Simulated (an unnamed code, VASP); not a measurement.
Two plane-wave programs on MoS2

The input INCAR:

```
SYSTEM = MoS2
  PREC = Accurate
  ENCUT = 400
  EDIFF = 1E-6
  ISMEAR = 0
  SIGMA = 0.04
  LREAL = .False.
  LASPH = .True.
  NELM = 120
  ALGO = Normal
  ISIF = 2
  LWAVE = .False.
  LCHARG = .True.
  LDIPOL = .True.
  IDIPOL = 3
  DIPOL = 0.5 0.5 0.376
  GGA = PS
  IVDW = 13
  LELF = .True.
  LVHAR = .True.
  LVACPOTAV = .True.
  NBANDS = 20
  GGA_COMPAT = .False.
  NELMDL = -8
```

Contents of KPOINTS:

```
Automatic mesh
0
Gamma
  12 12 1
  0 0 0
```

Contents of POSCAR:

```
MoS2
1.0
    3.1573225938      0.0000000000      0.0000000000
   -1.5786612969      2.7343215741      0.0000000000
    0.0000000000      0.0000000000     24.5200000000
S Mo
2 1
Direct
    0.6666666667      0.3333333333      0.3131318488
    0.6666666667      0.3333333333      0.4395372751
    0.3333333333      0.6666666667      0.3763278058
```

Input for the unnamed code:

```yaml
crystal:
  lattice:
    - [3.1573225938, 0.0, 0.0]
    - [-1.5786612969, 2.7343215741, 0.0]
    - [0.0, 0.0, 24.52]
  atoms:
    - { symbol: S, position: [0.6666666667, 0.3333333333, 0.3131318488] }
    - { symbol: Mo, position: [0.3333333333, 0.6666666667, 0.3763278058] }
    - { symbol: S, position: [0.6666666667, 0.3333333333, 0.4395372751] }
basis:
  ecutwfc: 420
kpoints:
  mp_grid: { grid: [12, 12, 1] }
hamiltonian:
  xc: pbesol
  dispersion: d4
  pseudopotentials: { kind: paw, paw: { folder: soft_1 } }
scf:
  occupations: { method: gaussian, width: 0.04 }
  n_extra_bands: 7
  max_iter: 160
output:
  forces: true
  eigenvalues: true
efield:
  axis: 3
  dipole_correction: true
```

Alike in both runs: task single point; functional PBEsol; dispersion D4; k mesh 12 × 12 × 1; occupations gaussian, width 0.04 eV; no spin polarisation.

```csv
,VASP,unnamed code
version,VASP 6.6.1,unnamed code
potentials or method,"VASP PAW PBE potentials, release 64 (S, Mo_sv), cutoff 400 eV","scalar-relativistic, plane waves, PAW"
valence electrons in the cell,26,26
```

The unnamed code gave:

* gap on the k mesh at the Fermi level (eV): 1.72
* least direct gap on the mesh (eV): 1.74
* rms of the force components (eV/Å): 0.005

Problem. What did VASP give for the same quantities?

Solution. gap on the k mesh at the Fermi level (eV): 1.73; least direct gap on the mesh (eV): 1.74; rms of the force components (eV/Å): 0.005.

VASP's potentials were made for PBE, not for PBEsol, and the unnamed code warns of the same on its side.

Time and hardware:

- unnamed code: 4.6 s of wall time on 2 threads of an Intel Xeon Platinum 8488C (Sapphire Rapids), started by `dft run input.yaml --threads 2 --pin off --max-ram 5120MiB --backend cpu --events-out ev --progress --plain --runs-dir out`.

Each time is that of a single run on a host shared with other jobs, which can slow it. A run may also have computed things that aren't shown. The unnamed code was a development build. These times show the scale of the cost.
